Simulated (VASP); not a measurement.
# LiCl (Fm-3m) in VASP: single point with PBE

Aim: the single point of LiCl with PBE.

Everything below comes from runs of VASP 6.6.1. Logs are shortened: lines on timing, memory, paths and dates and some standing lists are left out, and cuts for length are marked.

**1. The cell of the first run**

Symmetry: Fm-3m, No. 225, cubic system. The conventional cell has a = 5.151 Å, b = 5.151 Å, c = 5.151 Å, α = 90.00°, β = 90.00°, γ = 90.00°. Within 3.4 Å of Li (site symmetry m-3m) lie 6 Cl at 2.58 Å. Within 3.4 Å of Cl (site symmetry m-3m) lie 6 Li at 2.58 Å.

**2. Single point, PBE**

The input, INCAR:

```
  ALGO = Normal
  EDIFF = 1E-6
  ENCUT = 750
  GGA = PE
  GGA_COMPAT = False
  ISIF = 2
  ISMEAR = 0
  LASPH = True
  LCHARG = False
  LREAL = False
  LWAVE = False
  NBANDS = 12
  NELM = 120
  PREC = Accurate
  SIGMA = 0.02
```

The input, KPOINTS:

```
k-points
0
Gamma
  8 8 8
```

The input, POSCAR:

```
LiCl
1.0
    0.0000000000      2.5753068883      2.5753068883
    2.5753068883      0.0000000000      2.5753068883
    2.5753068883      2.5753068883      0.0000000000
Li Cl
1 1
Direct
    0.0000000000      0.0000000000      0.0000000000
    0.5000000000      0.5000000000      0.5000000000
```

Potentials or basis: VASP PAW PBE potentials, release 64 (Li_sv, Cl).

Started as:

```
$ cat potpaw_PBE.64/Li_sv/POTCAR potpaw_PBE.64/Cl/POTCAR > POTCAR
$ mpirun -np 1 vasp_std > vasp.out
```

OUTCAR:

```text
EDIFF = 1E-6
   ENCUT = 750
   GGA = PE
   ISIF = 2
   ISMEAR = 0
   LASPH = True
   LREAL = False
   NELM = 120
   PREC = Accurate

 ion  position               nearest neighbor table
   1  0.000  0.000  0.000-   2 2.58   2 2.58   2 2.58   2 2.58   2 2.58   2 2.58
   2  0.500  0.500  0.500-   1 2.58   1 2.58   1 2.58   1 2.58   1 2.58   1 2.58

  LATTYP: Found a face centered cubic cell.
 ALAT       =     5.1506137766

  Lattice vectors:

 A1 = (   0.0000000000,   2.5753068883,   2.5753068883)
 A2 = (   2.5753068883,   0.0000000000,   2.5753068883)
 A3 = (   2.5753068883,   2.5753068883,   0.0000000000)

Analysis of symmetry for initial positions (statically):
=====================================================================
 Subroutine PRICEL returns:
 Original cell was already a primitive cell.

 Routine SETGRP: Setting up the symmetry group for a
 face centered cubic supercell.

 Subroutine GETGRP returns: Found 48 space group operations
 (whereof 48 operations were pure point group operations)
 out of a pool of 48 trial point group operations.

The static configuration has the point symmetry O_h .

Analysis of symmetry for dynamics (positions and initial velocities):
=====================================================================
 Subroutine PRICEL returns:
 Original cell was already a primitive cell.

 Routine SETGRP: Setting up the symmetry group for a
 face centered cubic supercell.

 Subroutine GETGRP returns: Found 48 space group operations
 (whereof 48 operations were pure point group operations)
 out of a pool of 48 trial point group operations.

The dynamic configuration has the point symmetry O_h .

 Subroutine INISYM returns: Found 48 space group operations
 (whereof 48 operations are pure point group operations),
 and found     1 'primitive' translations

----------------------------------------------------------------------------------------

                                     Primitive cell

  volume of cell :      34.1599

  direct lattice vectors                    reciprocal lattice vectors
     0.000000000  2.575306888  2.575306888    -0.194151618  0.194151618  0.194151618
     2.575306888  0.000000000  2.575306888     0.194151618 -0.194151618  0.194151618
     2.575306888  2.575306888  0.000000000     0.194151618  0.194151618 -0.194151618

  length of vectors
     3.642033929  3.642033929  3.642033929     0.336280467  0.336280467  0.336280467

  position of ions in fractional coordinates (direct lattice)
     0.000000000  0.000000000  0.000000000
[... 88 lines left out ...]
   PSTRESS=    0.0 pullay stress
   NELECT =      10.0000    total number of electrons
   NUPDOWN=      -1.0000    fix difference up-down
   EMIN   =  10.00;   EMAX   =-10.00  energy-range for DOS
   EFERMI =   0.00;   METHOD = LEGACY
   ISMEAR =     0;   SIGMA  =   0.02  broadening in eV -4-tet -1-fermi 0-gaus
   EFERMI_NEDOS =   21; number of points for ismear=-14 and -15
   IALGO  =     38    algorithm
   IMIX   =      4    mixing-type and parameters
     AMIX     =   0.40;   BMIX     =  1.00
     AMIX_MAG =   1.60;   BMIX_MAG =  1.00
  volume/ion in A,a.u.               =      17.08       115.26
  Fermi-wavevector in a.u.,A,eV,Ry     =   1.087016  2.054162 16.076689  1.181603
  Thomas-Fermi vector in A             =   2.223166
   LORBIT       =      0    0 simple, 1 ext, 2 COOP (PROOUT), +10 PAW based schemes
   GGA     = PE    functional components
   LHFCALC =     F    Hartree Fock is set to
   AEXX    =    0.0000 exact exchange contribution
   IVDW    =     0    specifies the selected vdW correction
   LEPSILON=     F    determine dielectric tensor
   LRPA    =     F    only Hartree local field effects (RPA)
 non-spin polarized calculation
 Gauss-broadening in eV      SIGMA  =   0.02
  energy-cutoff  :      750.00
  volume of cell :       34.16
 maximum number of plane-waves:      1639
 NGX is ok and might be reduce to    36

 number of electron      10.0000001 magnetization

 Free energy of the ion-electron system (eV)
  ---------------------------------------------------
  ext. energy  EPLUGINS =         0.00000000
  ---------------------------------------------------
  free energy    TOTEN  =        -7.38376674 eV

  energy without entropy =       -7.38376674  energy(sigma->0) =       -7.38376674

 E-fermi :   0.5951     XC(G=0):  -8.6776

 val. band max:        0.4867842766   @ k =   0.0000   0.0000   0.0000
 cond. band min:       6.7503640396   @ k =   0.0000   0.0000   0.0000
 fundamental gap:      6.2635797631
 Fermi energy:         0.5950772007

 k-point     1 :       0.0000    0.0000    0.0000
  band No.  band energies     occupation
      1     -43.0491      2.00000
      2     -12.8676      2.00000
      3       0.4868      2.00000
      4       0.4868      2.00000
      5       0.4868      2.00000
      6       6.7504      0.00000
      7      12.4152      0.00000
      8      12.4152      0.00000
      9      12.4152      0.00000
     10      14.9430      0.00000
     11      14.9432      0.00000
     12      14.9448      0.00000
[... 331 lines left out ...]
 k-point    24 :      -0.3750    0.2500    0.1250
  band No.  band energies     occupation
      1     -43.0462      2.00000
      2     -12.2032      2.00000
      3      -2.0086      2.00000
      4      -0.7881      2.00000
      5      -0.0787      2.00000
      6       8.6754      0.00000
      7       9.7884      0.00000
      8      11.0075      0.00000
      9      12.1592      0.00000
     10      15.9625      0.00000
     11      16.5305      0.00000
     12      18.5929      0.00000

 [... further k-points ...]

------------------------ aborting loop because EDIFF is reached ----------------------------------------

  FORCE on cell =-STRESS in cart. coord.  units (eV):
  Direction    XX          YY          ZZ          XY          YZ          ZX
  --------------------------------------------------------------------------------------
  -------------------------------------------------------------------------------------
  Total       -0.0177722     -0.0177722     -0.0177722     -0.0000000      0.0000000      0.0000000
  in kB       -0.8335582     -0.8335582     -0.8335582     -0.0000000      0.0000000      0.0000000
  external PRESSURE =      -0.8335582 kB  Pullay stress =       0.0000000 kB

 VOLUME and BASIS-vectors are now :
 -----------------------------------------------------------------------------
  energy-cutoff  :      750.00
  volume of cell :       34.16
      direct lattice vectors                 reciprocal lattice vectors
     0.000000000  2.575306888  2.575306888    -0.194151618  0.194151618  0.194151618
     2.575306888  0.000000000  2.575306888     0.194151618 -0.194151618  0.194151618
     2.575306888  2.575306888  0.000000000     0.194151618  0.194151618 -0.194151618

 POSITION                                       TOTAL-FORCE (eV/Angst)
 -----------------------------------------------------------------------------------
      0.00000      0.00000      0.00000         0.000000      0.000000      0.000000
      2.57531      2.57531      2.57531        -0.000000     -0.000000     -0.000000
 -----------------------------------------------------------------------------------
    total drift:                                0.000000      0.000000      0.000000

  FREE ENERGIE OF THE ION-ELECTRON SYSTEM (eV)
  ---------------------------------------------------
  free  energy   TOTEN  =        -7.3837667390 eV

  energy  without entropy=       -7.3837667390  energy(sigma->0) =       -7.38376674
```

Wall time 11 s (1 thread of Intel Xeon (Emerald Rapids), shared host); peak memory 0.19 GiB.

Results:

- Free energy: -7.3838 eV
- Pressure: -0.1 GPa
- Band gap on the k mesh: 6.26 eV

A k mesh can miss the band edges.
